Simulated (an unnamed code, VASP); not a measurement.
# One calculation of ZnSe, two programs

```
Zn Se
1.0
     0.04645    2.84981    2.84981
     2.84981    0.04645    2.84981
     2.84981    2.84981    0.04645
Zn Se
1 1
Direct
  0.00138 0.00138 0.00138
  0.24862 0.24862 0.24862
```

Change from the starting cell: strained cell.

Alike in both runs: functional PBEsol; k mesh 9 × 9 × 9; occupations gaussian, width 0.02 eV; no spin polarisation.

The unnamed code relaxed the structure, and its values are those at the end. VASP's run is a single point on that final structure, the one shown.

|  | VASP | unnamed code |
| --- | --- | --- |
| version | VASP 6.6.1 | unnamed code |
| potentials or method | VASP PAW PBE potentials, release 64 (Zn, Se), cutoff 500 eV | scalar-relativistic, plane waves, PAW |
| valence electrons in the cell | 18 | 28 |

The unnamed code gave:

```
gap on the k mesh at the Fermi level (eV) : 1.14
least direct gap on the mesh (eV)         : 1.14
pressure (GPa)                            : -0.7
```

Task: Which values does VASP return?

Result: gap on the k mesh at the Fermi level (eV): 1.14; least direct gap on the mesh (eV): 1.14; pressure (GPa): -0.4.

VASP's potentials were made for PBE, not for PBEsol, and the unnamed code warns of the same on its side. The functional is the same, so the differences come from potentials, cutoffs and numerics. VASP's potentials hold 18 valence electrons a cell and the unnamed code's 28, so a difference there can come from the potentials and not from the codes. The unnamed code's warnings: stress scf threshold loose.

Run times:

- unnamed code: 4.4 s of wall time on 4 threads of an Arm Neoverse V1, started by `dft run input.yaml --threads 4 --pin off --max-ram 10240MiB --backend cpu --events-out ev --progress --plain --runs-dir out`.

Each time is that of a single run on a host shared with other jobs, which can slow it. The unnamed code's time covers its whole relaxation, of 2 steps. The unnamed code was a development build.
